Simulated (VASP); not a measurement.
Wanted: the native input for a VASP 6.6.1 run.

| Property | Result |
| --- | --- |
| Task | single point |
| Functional | PBE |
| Dispersion | D4 |
| Potentials or basis | VASP PAW PBE potentials, release 64 (Pt, Se) |
| Cutoff | 500 eV |
| k mesh | 8 × 8 × 6 |
| Occupations | gaussian, width 0.05 eV |
| Spin | no spin polarisation |
| Dipole correction | no |
| Further INCAR settings | ALGO = Normal; EDIFF = 1e-06; NBANDS = 18 |

The structure of PtSe2 lies in POSCAR:

```
PtSe2
1.0
    3.7862849054      0.0000000001      0.0000000000
   -1.8931424528      3.2790189140      0.0000000000
    0.0000000000      0.0000000000      4.9624333848
Pt Se
1 2
Direct
    0.0000000000      0.0000000000      0.0000000000
    0.3333333333      0.6666666667      0.2588490793
    0.6666666667      0.3333333333      0.7411509207
```

These files were run (other wordings do the same):

INCAR

```
PREC = Accurate ; ENCUT = 500
EDIFF = 1E-6 ; ISMEAR = 0
SIGMA = 0.05 ; LREAL = F
LASPH = T ; NELM = 120
ALGO = Normal ; ISIF = 2
LWAVE = F ; LCHARG = T
GGA = PE ; IVDW = 13
LELF = T ; LVHAR = T
NBANDS = 18 ; GGA_COMPAT = F
```

KPOINTS

```
regular mesh
0
Gamma
  8 8 6
```

Potentials or basis: VASP PAW PBE potentials, release 64 (Pt, Se).

Launch:

```sh
$ cat potpaw_PBE.64/Pt/POTCAR potpaw_PBE.64/Se/POTCAR > POTCAR
$ mpirun -np 1 vasp_std > vasp.out
```

It gave:

- Pressure: -1.9 GPa
- Largest force: 0.005 eV/Å
- Band gap on the k mesh: zero (bands 11 and 12 overlap by 0.60 eV)
- Dispersion energy per atom: -0.495 eV

Caveat: spin-orbit coupling is left out, which moves the levels of the heavy elements.

Wall time 39 s on 1 thread of Intel Xeon 8481C, with other jobs on the host, peak memory 0.21 GiB.
